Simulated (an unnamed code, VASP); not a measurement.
Two plane-wave programs on Ga4AsP3

Contents of INCAR:

```
PREC     = Accurate       # precision mode
ENCUT    = 600            # plane-wave cutoff, eV
EDIFF    = 1E-6           # SCF threshold, eV
ISMEAR   = 0              # smearing method
SIGMA    = 0.02           # smearing width, eV
LREAL    = False          # projectors in reciprocal space
LASPH    = True           # aspherical terms in the spheres
NELM     = 60             # most SCF steps
ALGO     = Normal         # electronic algorithm
ISIF     = 3              # what is computed and relaxed
LWAVE    = False          # write WAVECAR
LCHARG   = False          # write CHGCAR
GGA      = PE             # functional
IBRION   = 2              # ionic algorithm
NSW      = 100            # ionic steps
EDIFFG   = -0.01          # ionic threshold
```

Contents of KPOINTS:

```
regular mesh
0
Gamma
  8 4 4
```

File POSCAR:

```
Ga4AsP3
1.0
    3.9342940000      0.0000000000      0.0000000000
    0.0000000000      3.9349580000      5.5642020000
    0.0000000000     -3.9349580000      5.5642020000
Ga P As
4 3 1
Direct
    0.0000000000      0.9950690000      0.9950690000
    0.5000000000      0.5072610000      0.9971260000
    0.5000000000      0.9971260000      0.5072610000
    0.0000000000      0.5002930000      0.5002930000
    0.0000000000      0.6248730000      0.1251410000
    0.0000000000      0.1251410000      0.6248730000
    0.5000000000      0.6250480000      0.6250480000
    0.5000000000      0.1251890000      0.1251890000
```

Input for the unnamed code:

```yaml
crystal:
  lattice:
    - [3.934294, 0.0, 0.0]
    - [0.0, 3.934958, 5.564202]
    - [0.0, -3.934958, 5.564202]
  atoms:
    - { symbol: Ga, position: [0.0, 0.995069, 0.995069] }
    - { symbol: Ga, position: [0.5, 0.507261, 0.997126] }
    - { symbol: Ga, position: [0.5, 0.997126, 0.507261] }
    - { symbol: Ga, position: [0.0, 0.500293, 0.500293] }
    - { symbol: P, position: [0.0, 0.624873, 0.125141] }
    - { symbol: P, position: [0.0, 0.125141, 0.624873] }
    - { symbol: P, position: [0.5, 0.625048, 0.625048] }
    - { symbol: As, position: [0.5, 0.125189, 0.125189] }
basis:
  ecutwfc: 420
kpoints:
  mp_grid: { grid: [8, 4, 4] }
hamiltonian:
  xc: pbe
scf:
  occupations: { method: gaussian, width: 0.02 }
output:
  forces: true
  stress: true
  eigenvalues: true
  write_density: true
  write_potential: true
  elf: true
  volumetric_format: npy
relax:
  adjacent_minimum: "off"
  f_tol: 0.01
  max_steps: 80
  cell: { stress_tol: 0.05 }
```

Alike in both runs: task relaxation of cell and atoms; functional PBE; k mesh 8 × 4 × 4; occupations gaussian, width 0.02 eV; no spin polarisation.

```csv
,VASP,unnamed code
version,VASP 6.6.1,unnamed code
potentials or method,"VASP PAW PBE potentials, release 64 (Ga_d, P, As)","scalar-relativistic, plane waves, PAW"
plane-wave cutoff (eV),600,420
valence electrons in the cell,72,82
```

```tsv
	VASP	unnamed code	unnamed code less VASP
gap on the k mesh at the Fermi level, each at its own relaxed structure (eV)	1.09	1.10	+0.012
relaxed volume (Å³/atom)	21.55	21.54	-0.019
relaxed length of the cell vector where the two differ most in proportion (Å)	6.817	6.815	-0.0023
```

VASP's potentials hold 72 valence electrons a cell and the unnamed code's 82, so a difference there can come from the potentials and not from the codes.

How long it took:

|  | unnamed code | VASP |
| --- | --- | --- |
| wall time | 23 s | not given |
| run on | 4 threads | 1 core |
| processor | Intel Xeon Platinum 8175M (Skylake/Cascade Lake) | Intel Xeon 6975P-C (Granite Rapids) |
| launch command | `dft run input.yaml --threads 4 --pin off --max-ram 8192MiB --backend cpu --events-out ev --progress --plain --runs-dir out` | `mpirun -np 1 vasp_std > vasp.out` |

Each run was timed once on a shared host, so it is rough. The unnamed code's time covers its whole relaxation, of 2 steps. The unnamed code was a development build.
